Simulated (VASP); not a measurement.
Set up this calculation in VASP 6.6.1, as the native input.

| Item | Value |
| --- | --- |
| Task | relaxation of cell and atoms |
| Functional | PBE |
| Potentials or basis | VASP PAW PBE potentials, release 64 (Ga_d, H_h) |
| Cutoff | 1230 eV |
| k mesh | 10 × 10 × 10 |
| Occupations | gaussian, width 0.1 eV |
| Spin | no spin polarisation |
| Dipole correction | no |
| Further INCAR settings | ALGO = Normal; EDIFF = 1e-07; IBRION = 2; EDIFFG = -0.05; NSW = 80; ISIF = 3 |

The structure of GaH lies in POSCAR:

```
GaH
1.0
    0.0000000000      1.7598710647      1.7598710647
    1.7598710647      0.0000000000      1.7598710647
    1.7598710647      1.7598710647      0.0000000000
Ga H
1 1
Direct
    0.0000000000      0.0000000000      0.0000000000
    0.5000000000      0.5000000000      0.5000000000
```

One way to write it, as run:

INCAR

```
SYSTEM = GaH
ALGO = Normal
EDIFF = 1E-7
EDIFFG = -0.05
ENCUT = 1230
GGA = PE
GGA_COMPAT = .FALSE.
IBRION = 2
ISIF = 3
ISMEAR = 0
LASPH = .TRUE.
LCHARG = .FALSE.
LREAL = .FALSE.
LWAVE = .FALSE.
NELM = 120
NELMIN = 4
NSW = 80
PREC = Accurate
SIGMA = 0.1
```

KPOINTS

```
k-points
0
G
  10 10 10
  0 0 0
```

Potentials or basis: VASP PAW PBE potentials, release 64 (Ga_d, H_h).

Launch:

```sh
$ cat potpaw_PBE.64/Ga_d/POTCAR potpaw_PBE.64/H_h/POTCAR > POTCAR
$ mpirun -np 1 vasp_std > vasp.out
```

It gave:

```
Relaxed volume                        : 11.61 Å³/atom
Relaxed cell                          : a = 3.202 Å, b = 3.202 Å, c = 3.202 Å, α = 60.00°, β = 60.00°, γ = 60.00°
Space group after relaxing (to 0.1 Å) : Fm-3m (No. 225)
Energy gained by relaxing             : 1877.0 meV/atom
Ionic steps                           : 5
Pressure after relaxing               : 0.0 GPa
Band gap on the k mesh                : zero (bands 7 and 8 overlap by 7.17 eV)
```

Caveat: the volume moved by over 15 % at a fixed basis, so the end points are rough.

It took 33 s on 1 thread of Intel(R) Xeon(R) 6975P-C (Granite Rapids), on a shared host, peak memory 0.18 GiB.
